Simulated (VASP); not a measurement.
Set up this calculation in VASP 6.6.1, as the native input.

| Quantity | Value |
| --- | --- |
| Task | single point |
| Functional | LDA |
| Potentials or basis | VASP PAW LDA potentials, release 64 (Hf_pv, B) |
| Cutoff | 500 eV |
| k mesh | 18 × 18 × 18 |
| Occupations | gaussian, width 0.15 eV |
| Spin | no spin polarisation |
| Dipole correction | no |
| Further INCAR settings | ALGO = Normal; EDIFF = 1e-06; NBANDS = 14 |

The structure of HfB lies in POSCAR:

```
HfB
1.0
    0.0000000000      2.1945000000      2.3100000000
    2.1945000000      0.0000000000      2.3100000000
    2.1945000000      2.1945000000      0.0000000000
Hf B
1 1
Direct
    0.5000000000      0.5000000000      0.5000000000
    0.0000000000      0.0000000000      0.0000000000
```

This cell differs from its parent crystal: strain -0.050 along x and y, +0.000 along z.

One way to write it, as run:

INCAR

```
PREC     = Accurate       # precision mode
ENCUT    = 500            # plane-wave cutoff, eV
EDIFF    = 1E-6           # SCF threshold, eV
ISMEAR   = 0              # smearing method
SIGMA    = 0.15           # smearing width, eV
LREAL    = False          # projectors in reciprocal space
LASPH    = True           # aspherical terms in the spheres
NELM     = 120            # most SCF steps
ALGO     = Normal         # electronic algorithm
ISIF     = 2              # what is computed and relaxed
LWAVE    = False          # write WAVECAR
LCHARG   = False          # write CHGCAR
GGA      = CA             # functional
NBANDS   = 14             # bands
GGA_COMPAT= False
```

KPOINTS

```
Automatic mesh
0
Gamma
  18 18 18
```

Potentials or basis: VASP PAW LDA potentials, release 64 (Hf_pv, B).

The run is started by

```bash
$ cat potpaw_LDA.64/Hf_pv/POTCAR potpaw_LDA.64/B/POTCAR > POTCAR
$ mpirun -np 1 vasp_std > vasp.out
```

Results of the run:

The pressure is 53.6 GPa and the band gap on the k mesh is zero (an odd number of electrons rules out a gap without spin polarisation).

Caveat: the cell differs from its parent crystal (strain -0.050 along x and y, +0.000 along z); the stress differs along the axes, from 31 to 65 GPa; spin-orbit coupling is left out, which moves the levels of the heavy elements; an odd number of electrons without spin polarisation forces a metal; a magnetic or distorted state may lie lower.

Wall time 48 s on 1 thread of Intel Xeon 8481C (shared host), peak memory 0.25 GiB.
